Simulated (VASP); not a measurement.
Set up this calculation in VASP 6.6.1, as the native input.

* Task: single point
* Functional: PBE
* Potentials or basis: VASP PAW PBE potentials, release 64 (B, N)
* Cutoff: 600 eV
* k mesh: 9 × 9 × 9
* Occupations: gaussian, width 0.01 eV
* Spin: no spin polarisation
* Dipole correction: no
* Further INCAR settings: ALGO = Normal; EDIFF = 1e-06; NBANDS = 11

The structure of BN lies in POSCAR:

```
BN
1.0
    0.0210343300      1.8058964443      1.8058964443
    1.8058964443      0.0210343300      1.8058964443
    1.8058964443      1.8058964443      0.0210343300
B N
1 1
Direct
    0.0001275563      0.0001275563      0.0001275563
    0.2498724437      0.2498724437      0.2498724437
```

These files were run (other wordings do the same):

INCAR

```
ALGO = Normal ; EDIFF = 1E-6
ENCUT = 600 ; GGA = PE
GGA_COMPAT = False ; ISIF = 2
ISMEAR = 0 ; LASPH = True
LCHARG = True ; LELF = True
LREAL = False ; LVHAR = True
LWAVE = False ; NBANDS = 11
NELM = 120 ; PREC = Accurate
SIGMA = 0.01
```

KPOINTS

```
k-points
0
Gamma
  9 9 9
```

Potentials or basis: VASP PAW PBE potentials, release 64 (B, N).

Command:

```sh
$ cat potpaw_PBE.64/B/POTCAR potpaw_PBE.64/N/POTCAR > POTCAR
$ mpirun -np 1 vasp_std > vasp.out
```

Results of the run:

The pressure is 11.3 GPa and the largest force is 0.005 eV/Å. The band gap on the k mesh is 4.60 eV (least direct gap 8.50 eV).

Caveat: the cell stands under pressure.

It took 10 s on 1 thread of Intel Xeon 8481C (shared host), peak memory 0.12 GiB.
